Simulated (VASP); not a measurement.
# Hf4Si4CO16 (a cell with a defect): single point with PBE

The system is Hf4Si4CO16 (a cell with a defect).

```
CELL_PARAMETERS angstrom
6.64653 0.00000 0.00000
0.00000 6.64653 0.00000
0.00000 0.00000 6.01473
ATOMIC_POSITIONS crystal
Hf 0.01098 0.99823 0.99697
Hf 0.51299 0.53562 0.47991
Hf 0.01145 0.50766 0.24789
Hf 0.50674 0.98347 0.77144
Si 0.01056 0.50199 0.74631
Si 0.52223 0.98173 0.22850
Si 0.00732 0.00304 0.50062
Si 0.52032 0.49188 0.00908
O 0.01244 0.82042 0.31970
O 0.53583 0.27040 0.91094
O 0.18982 0.51308 0.56082
O 0.70579 0.94660 0.06005
O 0.32550 0.96302 0.07050
O 0.82254 0.49740 0.56821
O 0.01161 0.18656 0.31605
O 0.50781 0.65904 0.80810
O 0.32678 0.52649 0.17742
O 0.81781 0.00883 0.67424
O 0.01354 0.68555 0.92677
O 0.44941 0.22598 0.54326
O 0.01444 0.31737 0.92943
O 0.50627 0.84429 0.44841
O 0.18573 0.99291 0.68925
O 0.70453 0.55677 0.17620
C 0.53037 0.23140 0.35203
```

| Quantity | Value |
| --- | --- |
| Program | VASP 6.6.1 |
| Task | single point |
| Functional | PBE |
| Potentials or basis | VASP PAW PBE potentials, release 64 (Hf_pv, Si, O, C) |
| Cutoff | 520 eV |
| k mesh | 1 × 1 × 1, shifted |
| Occupations | fermi-dirac, width 0.01 eV |
| Spin | no spin polarisation |
| Dipole correction | no |
| Further INCAR settings | ALGO = Normal; EDIFF = 1e-06; NBANDS = 96 |

```yaml
Pressure: 7.6 GPa
Largest_force: 0.440 eV/Å
Band_gap_on_the_k_mesh: 1.74 eV
```

Forces in eV/Å, atoms in the order of the input:
```
Hf   0.076 -0.155 -0.042
Hf   0.002 -0.029  0.012
Hf  -0.019  0.161 -0.002
Hf  -0.040  0.015  0.039
Si  -0.010  0.029  0.008
Si  -0.012  0.060  0.022
Si   0.033 -0.030  0.016
Si   0.010  0.029  0.002
O   -0.016 -0.136 -0.119
O   -0.024 -0.184 -0.157
O    0.081 -0.006 -0.150
O    0.112  0.024 -0.161
O   -0.105  0.022 -0.144
O   -0.145 -0.009 -0.121
O   -0.004  0.110 -0.126
O   -0.019  0.105 -0.096
O   -0.122  0.005  0.147
O   -0.119 -0.003  0.135
O    0.010  0.120  0.113
O   -0.065  0.059  0.431
O   -0.002 -0.113  0.139
O    0.005 -0.108  0.119
O    0.084  0.019  0.158
O    0.103 -0.054  0.106
C    0.186  0.070 -0.327
```

Stress tensor (GPa, compression positive):
```
 1.50  0.32 -1.44
 0.32  8.86 -1.52
-1.44 -1.52 12.42
```

Levels at points of the mesh, in eV from the valence-band top:
| k point | band 75 | band 76 | band 77 | band 78 | band 79 | band 80 | band 81 | band 82 |
| --- | --- | --- | --- | --- | --- | --- | --- | --- |
| (0.25, 0.25, 0.25) | -1.70 | -1.55 | -1.43 | 0.00 | 1.75 | 4.05 | 4.16 | 4.30 |

Wall time 3.9 min on 1 thread of Intel Xeon 8481C (shared host), peak memory 0.38 GiB.

Caveat: spin-orbit coupling is left out, which moves the levels of the heavy elements.
